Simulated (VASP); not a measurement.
## CoSn: single point with PBEsol

CoSn:

```
CELL_PARAMETERS angstrom
5.24604 0.00000 0.00000
-2.62302 4.54320 0.00000
0.00000 0.00000 4.18759
ATOMIC_POSITIONS crystal
Co 0.00000 0.50000 0.00000
Co 0.50000 0.50000 0.00000
Co 0.50000 0.00000 0.00000
Sn 0.66667 0.33333 0.50000
Sn 0.33333 0.66667 0.50000
Sn 0.00000 0.00000 0.00000
```

```
Program             : VASP 6.6.1
Task                : single point
Functional          : PBEsol
Potentials or basis : VASP PAW PBE potentials, release 64 (Co, Sn_d)
Cutoff              : 520 eV
k mesh              : 12 × 12 × 8
Occupations         : gaussian, width 0.1 eV
Spin                : no spin polarisation
```

```json
{
 "Pressure": "-2.2 GPa",
 "Band gap on the k mesh": "zero (an odd number of electrons rules out a gap without spin polarisation)"
}
```

Levels at points of the mesh, in eV from the Fermi level:
| k point | band 32 | band 33 | band 34 | band 35 | band 36 | band 37 |
| --- | --- | --- | --- | --- | --- | --- |
| (0.00, 0.00, 0.00) | -0.43 | -0.40 | -0.40 | 0.52 | 0.66 | 1.41 |
| (0.50, 0.00, 0.00) | -0.42 | -0.41 | 0.74 | 1.04 | 1.73 | 1.85 |
| (0.00, 0.00, 0.50) | -0.49 | -0.49 | -0.49 | -0.38 | -0.38 | -0.17 |
| (0.50, 0.00, 0.50) | -0.69 | -0.49 | -0.42 | -0.40 | -0.11 | 0.44 |

Wall time 3.7 min on 1 thread of Intel(R) Xeon(R) 6975P-C (Granite Rapids), with other jobs on the host, peak memory 0.45 GiB.

Caveat: the PAW data sets were made with another functional, which shifts forces and pressure a little; spin-orbit coupling is left out, which moves the levels of the heavy elements; the run has no spin polarisation. Spin polarisation is off, so any magnetic state and its effect on volume and gap are missing.
